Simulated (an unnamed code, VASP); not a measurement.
# BRu4 in VASP and in the unnamed code

Contents of INCAR:

```
PREC = Accurate
ENCUT = 600
EDIFF = 1E-6
ISMEAR = 0
SIGMA = 0.1
LREAL = F
LASPH = T
NELM = 80
ALGO = Normal
ISIF = 3
LWAVE = F
LCHARG = F
GGA = PE
IBRION = 2
NSW = 90
EDIFFG = -0.04
```

File KPOINTS:

```
Automatic mesh
0
Gamma
  6 6 4
```

The input POSCAR:

```
BRu4
1.0
    3.4438873600      0.0000000000      0.0000000000
   -1.7219436800      2.9824939400      0.0000000000
    0.0000000000      0.0000000000      6.0332035400
B Ru
1 4
Direct
    0.0000000000      0.0000000000      0.0000000000
    0.0000000000      0.0000000000      0.6716136400
    0.0000000000      0.0000000000      0.3283863600
    0.3333333300      0.6666666700      0.0000000000
    0.6666666700      0.3333333300      0.0000000000
```

Input for the unnamed code:

```yaml
crystal:
  lattice:
    - [3.44388736, 0.0, 0.0]
    - [-1.72194368, 2.98249394, 0.0]
    - [0.0, 0.0, 6.03320354]
  atoms:
    - { symbol: B, position: [0.0, 0.0, 0.0] }
    - { symbol: Ru, position: [0.0, 0.0, 0.67161364] }
    - { symbol: Ru, position: [0.0, 0.0, 0.32838636] }
    - { symbol: Ru, position: [0.33333333, 0.66666667, 0.0] }
    - { symbol: Ru, position: [0.66666667, 0.33333333, 0.0] }
basis:
  ecutwfc: 420
kpoints:
  mp_grid: { grid: [6, 6, 4] }
hamiltonian:
  xc: pbe
scf:
  occupations: { method: gaussian, width: 0.1 }
  lower_state_search: "off"
output:
  forces: true
  stress: true
  eigenvalues: true
relax:
  adjacent_minimum: "off"
  f_tol: 0.04
  max_steps: 70
  cell: { stress_tol: 0.4 }
```

Alike in both runs: task relaxation of cell and atoms; functional PBE; k mesh 6 × 6 × 4; occupations gaussian, width 0.1 eV; no spin polarisation.

|  | VASP | unnamed code |
| --- | --- | --- |
| version | VASP 6.6.1 | unnamed code |
| potentials or method | VASP PAW PBE potentials, release 64 (B, Ru_pv) | scalar-relativistic, plane waves, PAW |
| plane-wave cutoff (eV) | 600 | 420 |
| valence electrons in the cell | 59 | 67 |

```csv
,VASP,unnamed code,unnamed code less VASP
"gap on the k mesh at the Fermi level, each at its own relaxed structure (eV)",none,none,-
relaxed volume (Å³/atom),17.56,17.57,+0.006
relaxed length of the cell vector where the two differ most in proportion (Å),6.103,6.106,+0.0025
```

A gap of «none» marks a metal or a gap that the smearing closes. VASP's potentials hold 59 valence electrons a cell and the unnamed code's 67, so a difference there can come from the potentials and not from the codes.

Noted on VASP's run: the volume moved by over 15 %.

Cost of the runs:

|  | VASP | unnamed code |
| --- | --- | --- |
| wall time | not given | 47 s |
| run on | 1 core | 1 thread |
| processor | virtual AMD Turin | Intel Xeon at 2.7 GHz |
| launch command | `mpirun -np 1 vasp_std > vasp.out` | `dft run input.yaml --threads 1 --pin off --max-ram 2560MiB --backend cpu --events-out ev --progress --plain --runs-dir out` |

Each run was timed once on a shared host, so it is rough. The unnamed code's time covers its whole relaxation, of 11 steps. The unnamed code was a development build. These times show the scale of the cost.
